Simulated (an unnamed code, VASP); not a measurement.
## TiO2 in VASP and in the unnamed code

```
Ti O
1.0
     2.70603   -2.70666    0.00000
     2.70603    2.70666    0.00000
    -2.63353    0.00000    4.79664
Ti O
2 4
Direct
  0.13411 0.86589 0.25000
  0.86589 0.13411 0.75000
  0.33122 0.08876 0.66715
  0.66878 0.91124 0.33285
  0.91494 0.66508 0.83285
  0.08876 0.33122 0.16715
```

Alike in both runs: task single point; functional PBEsol; k mesh 6 × 6 × 4; no spin polarisation.

```csv
,VASP,unnamed code
version,VASP 6.6.1,unnamed code
potentials or method,"VASP PAW PBE potentials, release 64 (Ti_sv, O), cutoff 520 eV","plane waves, PAW"
occupations,"gaussian, width 0.01 eV",fixed
valence electrons in the cell,48,48
```

VASP gave:

| Item | Value |
| --- | --- |
| rms of the force components (eV/Å) | 0.110 |

Task: What did the unnamed code give for the same quantities?

Result: rms of the force components (eV/Å): 0.117.

VASP's potentials were made for PBE, not for PBEsol. Atom by atom the forces differ by 0.012 eV/Å (rms over components).
